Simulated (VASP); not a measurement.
A run of VASP 6.6.1 is set up as follows.

File POSCAR:

```
Tb
1.0
    0.0000000000      2.4750007425      2.4750007425
    2.4750007425      0.0000000000      2.4750007425
    2.4750007425      2.4750007425      0.0000000000
Tb
1
Direct
    0.0000000000      0.0000000000      0.0000000000
```

Contents of INCAR.step1:

```
SYSTEM = Tb
PREC = Accurate
ENCUT = 800
ISMEAR = 0
SIGMA = 0.05
LREAL = .False.
LASPH = .True.
NELM = 200
NBANDS = 16
GGA = PE
ALGO = Normal
EDIFF = 1E-5
LWAVE = .True.
LCHARG = .False.
GGA_COMPAT = .False.
LMAXMIX = 6
```

The input INCAR.step2:

```
SYSTEM = Tb
PREC = Accurate
ENCUT = 800
EDIFF = 1E-6
ISMEAR = 0
SIGMA = 0.05
LREAL = .False.
LASPH = .True.
NELM = 200
ALGO = Normal
ISIF = 2
LWAVE = .False.
LCHARG = .False.
METAGGA = R2SCAN
LMIXTAU = .True.
NBANDS = 16
ISTART = 1
GGA_COMPAT = .False.
LMAXMIX = 6
```

File KPOINTS:

```
Automatic mesh
0
Gamma
  4 4 4
  0 0 0
```

Potentials or basis: VASP PAW PBE potentials, release 64 (Tb).

Launch:

```bash
$ cat potpaw_PBE.64/Tb/POTCAR > POTCAR
$ cp INCAR.step1 INCAR
$ mpirun -np 1 vasp_std > vasp.out
$ cp INCAR.step2 INCAR
$ mpirun -np 1 vasp_std > vasp.out
```

Task: What does it give for the band gap on the k mesh?

Result: Zero (an odd number of electrons rules out a gap without spin polarisation).

Task: Predict the pressure.

Result: 2.5 GPa.

Caveat: the k points lie up to 0.55 Å⁻¹ apart, too coarse for converged energies and pressures of a metal; the PAW data sets were made with another functional, which shifts forces and pressure a little; spin-orbit coupling is left out, which moves the levels of the heavy elements; semilocal functionals describe open f shells poorly, which spoils levels, moments and volumes. Spin polarisation is off, so any magnetic state and its effect on volume and gap are missing.

The r2SCAN single point behind this took 44 s (wall time) on one MPI rank of Intel Xeon (Emerald Rapids). The host was shared with other jobs.
